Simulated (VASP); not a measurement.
Wanted: the native input for a VASP 6.6.1 run.

* Task: single point
* Functional: r2SCAN
* Potentials or basis: VASP PAW PBE potentials, release 64 (Fe, S)
* Cutoff: 660 eV
* k mesh: 6 × 4 × 6
* Occupations: gaussian, width 0.01 eV
* Spin: no spin polarisation
* Dipole correction: no
* Further INCAR settings: ALGO = Normal; EDIFF = 1e-06; NBANDS = 29

The system is FeS2.

```
Fe S
1.0
     4.38605    0.00000    0.00000
     0.00000    5.34600    0.00000
     0.00000    0.00000    3.34510
Fe S
2 4
Direct
  0.50000 0.50000 0.50000
  0.00000 0.00000 0.00000
  0.29905 0.87784 0.50000
  0.70095 0.12216 0.50000
  0.20095 0.37784 0.00000
  0.79905 0.62216 0.00000
```

One way to write it, as run:

POSCAR

```
FeS2
1.0
    4.3860506645      0.0000000000      0.0000000000
    0.0000000000      5.3460047846      0.0000000000
    0.0000000000      0.0000000000      3.3451007998
Fe S
2 4
Direct
    0.5000000000      0.5000000000      0.5000000000
    0.0000000000      0.0000000000      0.0000000000
    0.2990463072      0.8778422783      0.5000000000
    0.7009536928      0.1221577217      0.5000000000
    0.2009536928      0.3778422783      0.0000000000
    0.7990463072      0.6221577217      0.0000000000
```

INCAR.step1

```
SYSTEM = FeS2
ALGO     = Normal         ! electronic algorithm
EDIFF    = 1E-5           ! SCF threshold, eV
ENCUT    = 660            ! plane-wave cutoff, eV
GGA      = PE             ! functional
GGA_COMPAT= .False.      
ISMEAR   = 0              ! smearing method
LASPH    = .True.         ! aspherical terms in the spheres
LCHARG   = .False.        ! write CHGCAR
LREAL    = .False.        ! projectors in reciprocal space
LWAVE    = .True.         ! write WAVECAR
NBANDS   = 29             ! bands
NELM     = 120            ! most SCF steps
PREC     = Accurate       ! precision mode
SIGMA    = 0.01           ! smearing width, eV
```

INCAR.step2

```
SYSTEM = FeS2
ALGO     = Normal         ! electronic algorithm
EDIFF    = 1E-6           ! SCF threshold, eV
ENCUT    = 660            ! plane-wave cutoff, eV
GGA_COMPAT= .False.      
ISIF     = 2              ! what is computed and relaxed
ISMEAR   = 0              ! smearing method
ISTART   = 1            
LASPH    = .True.         ! aspherical terms in the spheres
LCHARG   = .False.        ! write CHGCAR
LMIXTAU  = .True.       
LREAL    = .False.        ! projectors in reciprocal space
LWAVE    = .False.        ! write WAVECAR
METAGGA  = R2SCAN         ! meta-GGA
NBANDS   = 29             ! bands
NELM     = 120            ! most SCF steps
PREC     = Accurate       ! precision mode
SIGMA    = 0.01           ! smearing width, eV
```

KPOINTS

```
k-points
0
Gamma
  6 4 6
  0 0 0
```

Potentials or basis: VASP PAW PBE potentials, release 64 (Fe, S).

Command:

```console
$ cat potpaw_PBE.64/Fe/POTCAR potpaw_PBE.64/S/POTCAR > POTCAR
$ cp INCAR.step1 INCAR
$ mpirun -np 1 vasp_std > vasp.out
$ cp INCAR.step2 INCAR
$ mpirun -np 1 vasp_std > vasp.out
```

Results of the run:

The pressure is 5.1 GPa and the largest force is 0.075 eV/Å. The band gap on the k mesh is 1.48 eV (least direct gap 1.72 eV).

Caveat: the cell stands under pressure; the PAW data sets were made with another functional, which shifts forces and pressure a little.

It took 15 min on 1 thread of Oxide Virtual Turin-like Processor (shared host), peak memory 0.28 GiB.
